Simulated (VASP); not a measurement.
# Si6C (R-3) in VASP: further runs

The runs below take Si6C through single point, relaxation of shape and atoms at fixed volume, with PBE.

All numbers are computed with VASP 6.6.1; they aren't measurements. Logs are shortened: lines on timing, memory, paths and dates and some standing lists are left out, and cuts for length are marked.

## 1. The cell of the first run

The structure is trigonal, space group R-3 (No. 148). Conventional cell: a = 9.600 Å, b = 9.600 Å, c = 8.910 Å, α = 90.00°, β = 90.00°, γ = 120.00°. Si (site symmetry 1) has 1 C at 2.00 Å and 3 Si at 2.35 to 2.41 Å within 2.6 Å. Within 3.1 Å of Si (site symmetry 1) lie 4 Si at 2.32 to 2.35 Å. Within 2.1 Å of C (site symmetry 3) lie 1 C at 1.59 Å and 3 Si at 2.00 Å.

## 2. Single point, PBE

The input, INCAR:

```
SYSTEM = Si6C
ALGO = Normal
EDIFF = 1E-6
ENCUT = 600
GGA = PE
GGA_COMPAT = .False.
ISIF = 2
ISMEAR = 0
LASPH = .True.
LCHARG = .False.
LREAL = .False.
LWAVE = .False.
NBANDS = 41
NELM = 120
PREC = Accurate
SIGMA = 0.1
```

The input, KPOINTS:

```
k-points
0
Gamma
  3 3 3
  0 0 0
```

The input, POSCAR:

```
Si6C
1.0
    4.7999985056      2.7712804293      2.9701517035
   -4.7999985056      2.7712804293      2.9701517035
    0.0000000000     -5.5425608587      2.9701517035
Si C
12 2
Direct
    0.3867534980      0.1370071682      0.0121785553
    0.6132465020      0.8629928318      0.9878214447
    0.6172681938      0.7398553245      0.3207471993
    0.3827318062      0.2601446755      0.6792528007
    0.0121785553      0.3867534980      0.1370071682
    0.9878214447      0.6132465020      0.8629928318
    0.3207471993      0.6172681938      0.7398553245
    0.6792528007      0.3827318062      0.2601446755
    0.1370071682      0.0121785553      0.3867534980
    0.8629928318      0.9878214447      0.6132465020
    0.2601446755      0.6792528007      0.3827318062
    0.7398553245      0.3207471993      0.6172681938
    0.9105719667      0.9105719667      0.9105719667
    0.0894280333      0.0894280333      0.0894280333
```

Potentials or basis: VASP PAW PBE potentials, release 64 (Si, C).

Run with:

```sh
$ cat potpaw_PBE.64/Si/POTCAR potpaw_PBE.64/C/POTCAR > POTCAR
$ mpirun -np 1 vasp_std > vasp.out
```

OUTCAR:

```text
SYSTEM = Si6C
   EDIFF = 1E-6
   ENCUT = 600
   GGA = PE
   ISIF = 2
   ISMEAR = 0
   LASPH = .True.
   LREAL = .False.
   NELM = 120
   PREC = Accurate

 ion  position               nearest neighbor table
   1  0.387  0.137  0.012-  14 2.00   4 2.35   8 2.35   2 2.41
   2  0.613  0.863  0.988-  13 2.00   3 2.35   7 2.35   1 2.41
   3  0.617  0.740  0.321-  11 2.32   8 2.32   2 2.35  10 2.35
   4  0.383  0.260  0.679-  12 2.32   7 2.32   1 2.35   9 2.35
   5  0.012  0.387  0.137-  14 2.00   8 2.35  11 2.35   6 2.41
   6  0.988  0.613  0.863-  13 2.00   7 2.35  12 2.35   5 2.41
   7  0.321  0.617  0.740-   4 2.32  11 2.32   6 2.35   2 2.35
   8  0.679  0.383  0.260-   3 2.32  12 2.32   5 2.35   1 2.35
   9  0.137  0.012  0.387-  14 2.00  11 2.35   4 2.35  10 2.41
  10  0.863  0.988  0.613-  13 2.00  12 2.35   3 2.35   9 2.41
  11  0.260  0.679  0.383-   3 2.32   7 2.32   9 2.35   5 2.35
  12  0.740  0.321  0.617-   4 2.32   8 2.32  10 2.35   6 2.35
  13  0.911  0.911  0.911-  14 1.59   6 2.00   2 2.00  10 2.00
  14  0.089  0.089  0.089-  13 1.59   5 2.00   1 2.00   9 2.00

  LATTYP: Found a trigonal (rhomboedric) cell.
 ALAT       =     6.2882256650
 COS(alpha) =    -0.1653488781

  Lattice vectors:

 A1 = (   4.7999985056,   2.7712804293,   2.9701517035)
 A2 = (  -4.7999985056,   2.7712804293,   2.9701517035)
 A3 = (   0.0000000000,  -5.5425608587,   2.9701517035)

Analysis of symmetry for initial positions (statically):
=====================================================================
 Subroutine PRICEL returns:
 Original cell was already a primitive cell.

 Routine SETGRP: Setting up the symmetry group for a
 trigonal (rhombohedral) supercell.

 Subroutine GETGRP returns: Found  6 space group operations
 (whereof  6 operations were pure point group operations)
 out of a pool of 12 trial point group operations.

The static configuration has the point symmetry S_6 .

Analysis of symmetry for dynamics (positions and initial velocities):
=====================================================================
 Subroutine PRICEL returns:
 Original cell was already a primitive cell.

 Routine SETGRP: Setting up the symmetry group for a
 trigonal (rhombohedral) supercell.

 Subroutine GETGRP returns: Found  6 space group operations
 (whereof  6 operations were pure point group operations)
 out of a pool of 12 trial point group operations.

The dynamic configuration has the point symmetry S_6 .

 Subroutine INISYM returns: Found  6 space group operations
 (whereof  6 operations are pure point group operations),
 and found     1 'primitive' translations

----------------------------------------------------------------------------------------

                                     Primitive cell

  volume of cell :     237.0563

  direct lattice vectors                    reciprocal lattice vectors
     4.799998506  2.771280429  2.970151704     0.104166699  0.060140672  0.112227713
    -4.799998506  2.771280429  2.970151704    -0.104166699  0.060140672  0.112227713
     0.000000000 -5.542560859  2.970151704     0.000000000 -0.120281344  0.112227713

  length of vectors
     6.288225665  6.288225665  6.288225665     0.164507329  0.164507329  0.164507329

  position of ions in fractional coordinates (direct lattice)
     0.386753498  0.137007168  0.012178555
     0.613246502  0.862992832  0.987821445
     0.617268194  0.739855324  0.320747199
     0.382731806  0.260144676  0.679252801
     0.012178555  0.386753498  0.137007168
     0.987821445  0.613246502  0.862992832
     0.320747199  0.617268194  0.739855324
     0.679252801  0.382731806  0.260144676
     0.137007168  0.012178555  0.386753498
     0.862992832  0.987821445  0.613246502
     0.260144676  0.679252801  0.382731806
     0.739855324  0.320747199  0.617268194
     0.910571967  0.910571967  0.910571967
     0.089428033  0.089428033  0.089428033

  ion indices of the primitive-cell ions
   primitive index   ion index
                 1           1
                 2           2
                 3           3
                 4           4
                 5           5
                 6           6
                 7           7
                 8           8
                 9           9
                10          10
                11          11
                12          12
                13          13
                14          14

----------------------------------------------------------------------------------------

 KPOINTS: k-points

Automatic generation of k-mesh.
 Grid dimensions read from file:
 generate k-points for:    3    3    3

 Generating k-lattice:

  Cartesian coordinates                     Fractional coordinates (reciprocal lattice)
     0.034722233  0.020046891  0.037409238     0.333333333  0.000000000  0.000000000
    -0.034722233  0.020046891  0.037409238     0.000000000  0.333333333  0.000000000
     0.000000000 -0.040093781  0.037409238     0.000000000  0.000000000  0.333333333

  Length of vectors
     0.054835776  0.054835776  0.054835776

  Shift w.r.t. Gamma in fractional coordinates (k-lattice)
     0.000000000  0.000000000  0.000000000

 Subroutine IBZKPT returns following result:
 ===========================================

 Found      6 irreducible k-points:

 Following reciprocal coordinates:
            Coordinates               Weight
  0.000000  0.000000  0.000000      1.000000
  0.333333 -0.000000  0.000000      6.000000
  0.333333  0.333333  0.000000      6.000000
 -0.333333  0.333333  0.000000      6.000000
  0.333333  0.333333  0.333333      2.000000
 -0.333333  0.333333  0.333333      6.000000
   k-points           NKPTS =      6   k-points in BZ     NKDIM =      6   number of bands    NBANDS=     41
   number of dos      NEDOS =    301   number of ions     NIONS =     14
   total plane-waves  NPLWV = 125000
   dimension x,y,z NGX =    50 NGY =   50 NGZ =   50
   dimension x,y,z NGXF=   100 NGYF=  100 NGZF=  100
   ions per type =              12   2
   NGX,Y,Z   is equivalent  to a cutoff of  13.22, 13.22, 13.22 a.u.
   NGXF,Y,Z  is equivalent  to a cutoff of  26.44, 26.44, 26.44 a.u.
 SYSTEM =  Si6C
   PREC   = accura    normal or accurate (medium, high low for compatibility)
   ISTART =      0    job   : 0-new  1-cont  2-samecut
   ICHARG =      2    charge: 1-file 2-atom 10-const
   ISPIN  =      1    spin polarized calculation?
   LNONCOLLINEAR =      F non collinear calculations
   LSORBIT =      F    spin-orbit coupling
   LASPH  =      T    aspherical Exc in radial PAW
   ENCUT  =  600.0 eV  44.10 Ry    6.64 a.u.  12.56 12.56 12.56*2*pi/ulx,y,z
   NELM   =    120;   NELMIN=  2; NELMDL= -5     # of ELM steps
   EDIFF  = 0.1E-05   stopping-criterion for ELM
   LREAL  =      F    real-space projection
   EDIFFG = 0.1E-04   stopping-criterion for IOM
   NSW    =      0    number of steps for IOM
   IBRION =     -1    ionic relax: 0-MD 1-quasi-New 2-CG
   NFREE  =      0    steps in history (QN), initial steepest desc. (CG)
   ISIF   =      2    stress and relaxation
   ISYM   =      2    0-nonsym 1-usesym 2-fastsym
   POTIM  = 0.5000    time-step for ionic-motion
   TEBEG  =    0.0;   TEEND  =   0.0 temperature during run
   PSTRESS=    0.0 pullay stress
   NELECT =      56.0000    total number of electrons
   NUPDOWN=      -1.0000    fix difference up-down
   EMIN   =  10.00;   EMAX   =-10.00  energy-range for DOS
   EFERMI =   0.00;   METHOD = LEGACY
   ISMEAR =     0;   SIGMA  =   0.10  broadening in eV -4-tet -1-fermi 0-gaus
   EFERMI_NEDOS =   21; number of points for ismear=-14 and -15
   IALGO  =     38    algorithm
   IMIX   =      4    mixing-type and parameters
     AMIX     =   0.40;   BMIX     =  1.00
     AMIX_MAG =   1.60;   BMIX_MAG =  1.00
  volume/ion in A,a.u.               =      16.93       114.27
  Fermi-wavevector in a.u.,A,eV,Ry     =   1.012015  1.912431 13.934743  1.024175
  Thomas-Fermi vector in A             =   2.145099
   LORBIT       =      0    0 simple, 1 ext, 2 COOP (PROOUT), +10 PAW based schemes
   GGA     = PE    functional components
   LHFCALC =     F    Hartree Fock is set to
   AEXX    =    0.0000 exact exchange contribution
   IVDW    =     0    specifies the selected vdW correction
   LEPSILON=     F    determine dielectric tensor
   LRPA    =     F    only Hartree local field effects (RPA)
 non-spin polarized calculation
 Gauss-broadening in eV      SIGMA  =   0.10
  energy-cutoff  :      600.00
  volume of cell :      237.06
 maximum number of plane-waves:      7943
 NGX is ok and might be reduce to    50

 number of electron      55.9999998 magnetization

 Free energy of the ion-electron system (eV)
  ---------------------------------------------------
  ext. energy  EPLUGINS =         0.00000000
  ---------------------------------------------------
  free energy    TOTEN  =       -80.73998108 eV

  energy without entropy =      -80.73998090  energy(sigma->0) =      -80.73998099

 E-fermi :   7.0146     XC(G=0):  -9.9369

 val. band max:        6.6865921930   @ k =   0.0000   0.0000   0.0000
 cond. band min:       7.3582334667   @ k =  -0.3333   0.3333   0.3333
 fundamental gap:      0.6716412738
 Fermi energy:         7.0145594966

 k-point     1 :       0.0000    0.0000    0.0000
  band No.  band energies     occupation
      1      -7.9768      2.00000
      2      -4.8015      2.00000
      3      -4.4987      2.00000
      4      -2.5393      2.00000
      5      -2.5393      2.00000
      6      -2.5200      2.00000
[... 32 lines left out ...]
     39      10.8057      0.00000
     40      10.8079      0.00000

 k-point     2 :       0.3333   -0.0000    0.0000
  band No.  band energies     occupation
      1      -7.9053      2.00000
      2      -5.1468      2.00000
      3      -4.0279      2.00000
      4      -3.5242      2.00000
      5      -2.7530      2.00000
      6      -2.2176      2.00000
[... 32 lines left out ...]
     39      10.7418      0.00000
     40      10.8848      0.00000

 k-point     3 :       0.3333    0.3333    0.0000
  band No.  band energies     occupation
      1      -7.8461      2.00000
      2      -5.1039      2.00000
      3      -4.1825      2.00000
      4      -3.5274      2.00000
      5      -3.2160      2.00000
      6      -2.3493      2.00000
[... 32 lines left out ...]
     39      10.6785      0.00000
     40      10.8113      0.00000

 k-point     4 :      -0.3333    0.3333    0.0000
  band No.  band energies     occupation
      1      -7.8585      2.00000
      2      -4.7730      2.00000
      3      -4.6357      2.00000
      4      -3.4221      2.00000
      5      -2.8839      2.00000
      6      -2.4570      2.00000
[... 32 lines left out ...]
     39      10.5303      0.00000
     40      10.8261      0.00000

 k-point     5 :       0.3333    0.3333    0.3333
  band No.  band energies     occupation
      1      -7.8003      2.00000
      2      -4.9132      2.00000
      3      -3.9723      2.00000
      4      -3.9723      2.00000
      5      -3.5498      2.00000
      6      -2.3663      2.00000
[... 32 lines left out ...]
     39      10.4231      0.00000
     40      10.4940      0.00000

 k-point     6 :      -0.3333    0.3333    0.3333
  band No.  band energies     occupation
      1      -7.8101      2.00000
      2      -4.8869      2.00000
      3      -4.1968      2.00000
      4      -3.6721      2.00000
      5      -3.2170      2.00000
      6      -2.9837      2.00000
[... 32 lines left out ...]
     39      10.2602      0.00000
     40      10.4069      0.00000
 [bands above 40 left out]

------------------------ aborting loop because EDIFF is reached ----------------------------------------

  FORCE on cell =-STRESS in cart. coord.  units (eV):
  Direction    XX          YY          ZZ          XY          YZ          ZX
  --------------------------------------------------------------------------------------
  -------------------------------------------------------------------------------------
  Total       -0.0933523     -0.0933523     -0.1749580     -0.0000000      0.0000000     -0.0000000
  in kB       -0.6309343     -0.6309343     -1.1824776     -0.0000003      0.0000000     -0.0000000
  external PRESSURE =      -0.8147821 kB  Pullay stress =       0.0000000 kB

 VOLUME and BASIS-vectors are now :
 -----------------------------------------------------------------------------
  energy-cutoff  :      600.00
  volume of cell :      237.06
      direct lattice vectors                 reciprocal lattice vectors
     4.799998506  2.771280429  2.970151704     0.104166699  0.060140672  0.112227713
    -4.799998506  2.771280429  2.970151704    -0.104166699  0.060140672  0.112227713
     0.000000000 -5.542560859  2.970151704     0.000000000 -0.120281344  0.112227713

 POSITION                                       TOTAL-FORCE (eV/Angst)
 -----------------------------------------------------------------------------------
      1.19878      1.38399      1.59182         0.008613      0.001083      0.025240
     -1.19878     -1.38399      7.31863        -0.008613     -0.001083     -0.025240
     -0.58842      1.98321      4.98353        -0.007409      0.004257      0.001032
      0.58842     -1.98321      3.92692         0.007409     -0.004257     -0.001032
     -1.79796      0.34618      1.59182        -0.005244      0.006917      0.025240
      1.79796     -0.34618      7.31863         0.005244     -0.006917     -0.025240
     -1.42330     -1.50119      4.98353         0.000018     -0.008545      0.001032
      1.42330      1.50119      3.92692        -0.000018      0.008545     -0.001032
      0.59918     -1.73017      1.59182        -0.003369     -0.008000      0.025240
     -0.59918      1.73017      7.31863         0.003369      0.008000     -0.025240
     -2.01172      0.48202      3.92692        -0.007391     -0.004288     -0.001032
      2.01172     -0.48202      4.98353         0.007391      0.004288      0.001032
      0.00000     -0.00000      8.11361         0.000000     -0.000000      0.017369
      0.00000     -0.00000      0.79684         0.000000      0.000000     -0.017369
 -----------------------------------------------------------------------------------
    total drift:                               -0.000000      0.000000      0.000000

  FREE ENERGIE OF THE ION-ELECTRON SYSTEM (eV)
  ---------------------------------------------------
  free  energy   TOTEN  =       -80.7399810785 eV

  energy  without entropy=      -80.7399808964  energy(sigma->0) =      -80.73998099
```

Run time: 85 s. Hardware: 1 thread of Intel Xeon 8481C, shared host; peak memory 0.35 GiB.

What came out:

```yaml
Free_energy: -80.7400 eV
Pressure: -0.1 GPa
Largest_force: 0.027 eV/Å
Band_gap_on_the_k_mesh: 0.67 eV (least direct gap 1.40 eV)
```

Forces in eV/Å, atoms in the order of the input:
```
Si   0.009  0.001  0.025
Si  -0.009 -0.001 -0.025
Si  -0.007  0.004  0.001
Si   0.007 -0.004 -0.001
Si  -0.005  0.007  0.025
Si   0.005 -0.007 -0.025
Si   0.000 -0.009  0.001
Si   0.000  0.009 -0.001
Si  -0.003 -0.008  0.025
Si   0.003  0.008 -0.025
Si  -0.007 -0.004 -0.001
Si   0.007  0.004  0.001
C    0.000  0.000  0.017
C    0.000  0.000 -0.017
```

A k mesh can miss the band edges.

(Part 1 of 2 ends here.)
